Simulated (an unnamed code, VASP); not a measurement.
**GaSb in VASP and in the unnamed code**

```xyz
2
Lattice="0.0000 2.9366 3.0590 3.0590 0.0000 3.0590 3.0590 2.9366 0.0000" Properties=species:S:1:pos:R:3 pbc="T T T"
Ga    0.0000    0.0000    0.0000
Sb    4.5885    4.4050    4.5885
```

Change from the starting cell: strain -0.0400 x Voigt [0, 1, 0, 0, 0, 0], atoms carried along.

Alike in both runs: task single point; functional PBE; k mesh 14 × 14 × 14; occupations gaussian, width 0.15 eV; no spin polarisation.

|  | VASP | unnamed code |
| --- | --- | --- |
| version | VASP 6.6.1 | unnamed code |
| potentials or method | VASP PAW PBE potentials, release 64 (Ga_d, Sb) | scalar-relativistic, plane waves, PAW |
| plane-wave cutoff (eV) | 520 | 420 |
| valence electrons in the cell | 18 | 28 |

|  | VASP | unnamed code | unnamed code less VASP |
| --- | --- | --- | --- |
| gap on the k mesh at the Fermi level (eV) | 0.17 | 0.16 | -0.004 |
| least direct gap on the mesh (eV) | 0.17 | 0.16 | -0.004 |
| pressure (GPa) | 4.9 | 4.8 | -0.09 |
| traceless stress, the component that is largest in VASP (GPa) | 1.07 | 1.07 | +0.003 |

The functional is the same, so the differences come from potentials, cutoffs and numerics. VASP's potentials hold 18 valence electrons a cell and the unnamed code's 28, so a difference there can come from the potentials and not from the codes.

Neither program's run includes spin-orbit coupling.

How long it took:

- unnamed code: 12 s of wall time on 1 thread of an Intel Xeon 6975P-C (Granite Rapids), started by `dft run input.yaml --threads 1 --pin off --max-ram 2560MiB --backend cpu --events-out ev --progress --plain --runs-dir out`.

Each run was timed once on a host shared with other jobs, which can slow it. A time includes anything else that the run computed. The unnamed code was a development build. These times show the scale of the cost.
